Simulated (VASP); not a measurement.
Write the native input for VASP 6.6.1 that does the following.

| Item | Value |
| --- | --- |
| Task | single point |
| Functional | PBE |
| Potentials or basis | VASP PAW PBE potentials, release 64 (Ti_sv, Pt, H) |
| Cutoff | 520 eV |
| k mesh | 8 × 8 × 8 |
| Occupations | gaussian, width 0.1 eV |
| Spin | no spin polarisation |
| Dipole correction | no |
| Further INCAR settings | ALGO = Normal; EDIFF = 1e-06; NBANDS = 30 |

The structure of TiHPt3 lies in POSCAR:

```
TiHPt3
1.0
    4.0243935825      0.0000000000      0.0000000000
    0.0000000000      4.0243935825      0.0000000000
    0.0000000000      0.0000000000      4.0243935825
Ti Pt H
1 3 1
Direct
    0.0000000000      0.0000000000      0.0000000000
    0.0000000000      0.5000000000      0.5000000000
    0.5000000000      0.0000000000      0.5000000000
    0.5000000000      0.5000000000      0.0000000000
    0.5000000000      0.5000000000      0.5000000000
```

One way to write it, as run:

INCAR

```
PREC = Accurate
ENCUT = 520
EDIFF = 1E-6
ISMEAR = 0
SIGMA = 0.1
LREAL = F
LASPH = T
NELM = 60
ALGO = Normal
ISIF = 2
LWAVE = F
LCHARG = F
GGA = PE
NBANDS = 30
```

KPOINTS

```
regular mesh
0
Gamma
  8 8 8
```

Potentials or basis: VASP PAW PBE potentials, release 64 (Ti_sv, Pt, H).

Command:

```console
$ cat potpaw_PBE.64/Ti_sv/POTCAR potpaw_PBE.64/Pt/POTCAR potpaw_PBE.64/H/POTCAR > POTCAR
$ mpirun -np 1 vasp_std > vasp.out
```

Results of the run:

```yaml
Pressure: -0.3 GPa
Band_gap_on_the_k_mesh: zero (an odd number of electrons rules out a gap without spin polarisation)
```

Caveat: spin-orbit coupling is left out, which moves the levels of the heavy elements.

Run time: 65 s on 1 thread of Intel(R) Xeon(R) Platinum 8259CL CPU @ 2.50GHz (Skylake/Cascade Lake) (shared host), peak memory 0.21 GiB.
